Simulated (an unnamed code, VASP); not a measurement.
**One calculation of AlRu, two programs**

Contents of INCAR:

```
SYSTEM = AlRu
  PREC = Accurate
  ENCUT = 520
  EDIFF = 1E-7
  ISMEAR = -1
  SIGMA = 0.08
  LREAL = .False.
  LASPH = .True.
  NELM = 80
  ALGO = Normal
  ISIF = 2
  LWAVE = .False.
  LCHARG = .True.
  GGA = PE
  LELF = .True.
  LVHAR = .True.
  NBANDS = 16
```

The input KPOINTS:

```
Automatic mesh
0
Gamma
  10 10 10
  0 0 0
```

POSCAR

```
AlRu
1.0
    2.9916000000      0.0000000000      0.0000000000
    0.0000000000      2.9916000000      0.0000000000
    0.0000000000      0.0000000000      2.9916000000
Al Ru
1 1
Direct
    0.0000000000      0.0000000000      0.0000000000
    0.5000000000      0.5000000000      0.5000000000
```

Input for the unnamed code:

```yaml
crystal:
  lattice:
    - [2.9916, 0.0, 0.0]
    - [0.0, 2.9916, 0.0]
    - [0.0, 0.0, 2.9916]
  atoms:
    - { symbol: Al, position: [0.0, 0.0, 0.0] }
    - { symbol: Ru, position: [0.5, 0.5, 0.5] }
kpoints:
  mp_grid: { grid: [10, 10, 10] }
scf:
  occupations: { method: fermi_dirac, width: 0.08 }
hamiltonian:
  xc: pbe
  pseudopotentials: { kind: all_electron, lapw: { basis_error: 0.0005 } }
output:
  forces: true
  stress: true
  eigenvalues: true
```

Alike in both runs: task single point; functional PBE; k mesh 10 × 10 × 10; occupations fermi-dirac, width 0.08 eV; no spin polarisation.

|  | VASP | unnamed code |
| --- | --- | --- |
| version | VASP 6.6.1 | unnamed code |
| potentials or method | VASP PAW PBE potentials, release 64 (Al, Ru_pv), cutoff 520 eV | all-electron LAPW, scalar-relativistic |

|  | VASP | unnamed code | unnamed code less VASP |
| --- | --- | --- | --- |
| pressure (GPa) | 2.6 | 2.6 | -0.02 |

The unnamed code ran all-electron here, and VASP with PAW potentials.
